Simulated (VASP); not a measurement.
K2ZnI4:

```
CELL_PARAMETERS angstrom
7.96571 0.00000 0.00000
0.00000 7.96571 0.00000
0.00000 0.00000 4.62339
ATOMIC_POSITIONS crystal
K 0.50000 0.00000 0.50000
K 0.00000 0.50000 0.50000
Zn 0.00000 0.00000 0.00000
I 0.23222 0.76778 0.00000
I 0.23222 0.23222 0.00000
I 0.76778 0.76778 0.00000
I 0.76778 0.23222 0.00000
```

```yaml
Program: VASP 6.6.1
Task: relaxation of cell and atoms
Functional: PBEsol
Potentials_or_basis: VASP PAW PBE potentials, release 64 (K_sv, Zn, I)
Cutoff: 500 eV
k_mesh: 4 × 4 × 4
Occupations: fermi-dirac, width 0.03 eV
Spin: no spin polarisation
```

At the start: pressure 1.2 GPa; volume 41.91 Å³/atom.

**Question.** Where does the relaxation end?

**Answer.** Over 6 steps the energy falls by 16.5 meV/atom and the volume is 42.45 Å³/atom (+1.3 %); space group P4/mmm (No. 123, to 0.1 Å) before and after.

Step by step:
```
step  energy change (eV)  largest force (eV/Å)  pressure (GPa)  volume (Å³)
   1              0.0000                0.6134            1.20       293.37
   2             -0.1053                0.0262           -0.31       306.83
   3             -0.1068                0.0332           -0.17       305.32
   4             -0.1100                0.0279           -0.13       303.57
   5             -0.1151                0.0124           -0.02       298.38
   6             -0.1153                0.0087            0.01       297.14
```

Final structure:
```
K Zn I
1.0
     8.11989    0.00000    0.00000
     0.00000    8.11989    0.00000
     0.00000    0.00000    4.50678
K Zn I
2 1 4
Direct
  0.50000 0.00000 0.50000
  0.00000 0.50000 0.50000
  0.00000 0.00000 0.00000
  0.23537 0.76463 0.00000
  0.23537 0.23537 0.00000
  0.76463 0.76463 0.00000
  0.76463 0.23537 0.00000
```

Caveat: the PAW data sets were made with another functional, which shifts forces and pressure a little.

Run time: the PBEsol cell relaxation behind this (7 atoms in its input) took 13 min of wall time on one MPI rank of Intel Xeon Platinum 8488C (Sapphire Rapids). Launch command: `mpirun -np 1 vasp_std > vasp.out`. The host was shared with other jobs, which can slow a run.
